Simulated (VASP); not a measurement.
A run of VASP 6.6.1 is set up as follows.

The input INCAR:

```
SYSTEM = Sc2NbAl3V6N12
ALGO = Normal
EDIFF = 1E-7
ENCUT = 520
GGA = PE
ISIF = 2
ISMEAR = 0
ISYM = 0
LASPH = .TRUE.
LCHARG = .FALSE.
LREAL = Auto
LWAVE = .FALSE.
NBANDS = 109
NELM = 60
PREC = Accurate
SIGMA = 0.1
```

KPOINTS

```
k-points
0
G
  4 4 3
  0 0 0
```

Contents of POSCAR:

```
Sc2NbAl3V6N12
1.0
   -4.2645273464     -4.2531519762      0.0050332442
    0.0284965700      4.2196011635      4.1780844501
   -4.1845861351      4.1782199205     -4.1652273456
N Al Sc V Nb
12 3 2 6 1
Direct
    0.1803788722      0.3239219255      0.8437784085
    0.6503804965      0.3312920381      0.8439868461
    0.5052740417      0.4964098805      0.4889277434
    0.0053292780      0.5011856079      0.4957968722
    0.3507049720      0.6662924765      0.1666889801
    0.8095132871      0.6665909481      0.1677744022
    0.1813122628      0.8537673830      0.8294491679
    0.6679160493      0.8251376339      0.8518558781
    0.5013934873      0.0100127061      0.4864656415
    0.0075587743      0.0049259906      0.4859136101
    0.3348384768      0.1715325631      0.1679592249
    0.8290749057      0.1612618251      0.1647169613
    0.3404362851      0.1739564653      0.6468626095
    0.4902974715      0.4892214561      0.9999949792
    0.6643233188      0.8404215918      0.3328682943
    0.8370245286      0.1673670470      0.6793753278
    0.3388780432      0.6670672211      0.6669446809
    0.4650118715      0.9838680916      0.0072498287
    0.0109560584      0.9758319192      0.0088926680
    0.7034344850      0.3573139956      0.3236120257
    0.1447342817      0.3491003875      0.3227046115
    0.0096815164      0.5268522824      0.0141580084
    0.1509501852      0.8096107733      0.3155500129
    0.8474282012      0.6689620449      0.6693820145
```

Potentials or basis: VASP PAW PBE potentials, release 64 (N, Al, Sc_sv, V_sv, Nb_sv).

Run with:

```sh
$ cat potpaw_PBE.64/N/POTCAR potpaw_PBE.64/Al/POTCAR potpaw_PBE.64/Sc_sv/POTCAR potpaw_PBE.64/V_sv/POTCAR potpaw_PBE.64/Nb_sv/POTCAR > POTCAR
$ mpirun -np 1 vasp_std > vasp.out
```

What does it give for the largest force?

0.072 eV/Å.

Predict the band gap on the k mesh.

zero (bands 91 and 92 overlap by 0.23 eV).

Forces on the atoms (eV/Å):
```
N   -0.047 -0.014 -0.026
N    0.001  0.045  0.031
N   -0.026 -0.026  0.009
N    0.010  0.064  0.018
N   -0.021 -0.030  0.004
N    0.037  0.031  0.009
N    0.052  0.002  0.024
N   -0.029 -0.038 -0.054
N    0.032 -0.002  0.025
N    0.006 -0.024 -0.024
N   -0.012  0.018  0.013
N    0.013 -0.023 -0.019
Al   0.009 -0.009 -0.002
Al  -0.005  0.001 -0.003
Al   0.001 -0.010  0.002
Sc   0.012  0.003 -0.010
Sc  -0.009  0.012  0.005
V   -0.040 -0.006  0.032
V    0.005  0.047  0.020
V    0.030 -0.014 -0.019
V   -0.006 -0.045 -0.029
V    0.003 -0.011 -0.032
V   -0.026  0.021  0.023
Nb   0.009  0.008  0.004
```

Caveat: the run has no spin polarisation. With open d or f shells a metallic result of PBE can be an artefact of self-interaction; +U or a hybrid may open a gap.

Timing: the PBE single point behind this (24 atoms in its input) took 91 min on one MPI rank of Intel Xeon 8259CL. The host was shared, so the time is rough.
